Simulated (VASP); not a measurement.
A run of VASP 6.6.1 is set up as follows.

INCAR

```
PREC = Accurate
ENCUT = 600
EDIFF = 1E-6
ISMEAR = 0
SIGMA = 0.015
LREAL = F
LASPH = T
NELM = 120
ALGO = Normal
ISIF = 2
LWAVE = F
LCHARG = F
GGA = PE
NBANDS = 16
GGA_COMPAT = F
```

Contents of KPOINTS:

```
Automatic mesh
0
Gamma
  10 10 10
```

Contents of POSCAR:

```
NbC
1.0
    0.0000000000      2.2345500000      2.2345500000
    2.2345500000      0.0000000000      2.2345500000
    2.2345500000      2.2345500000      0.0000000000
Nb C
1 1
Direct
    0.0000000000      0.0000000000      0.0000000000
    0.5000000000      0.5000000000      0.5000000000
```

Potentials or basis: VASP PAW PBE potentials, release 64 (Nb_sv, C).

Run with:

```sh
$ cat potpaw_PBE.64/Nb_sv/POTCAR potpaw_PBE.64/C/POTCAR > POTCAR
$ mpirun -np 1 vasp_std > vasp.out
```

Q: What does it give for the pressure?

A: 2.5 GPa.

Timing: the PBE single point behind this (2 atoms in its input) took 11 s on one MPI rank of Intel Xeon 6975P-C (Granite Rapids). The host was shared, so the time is rough.
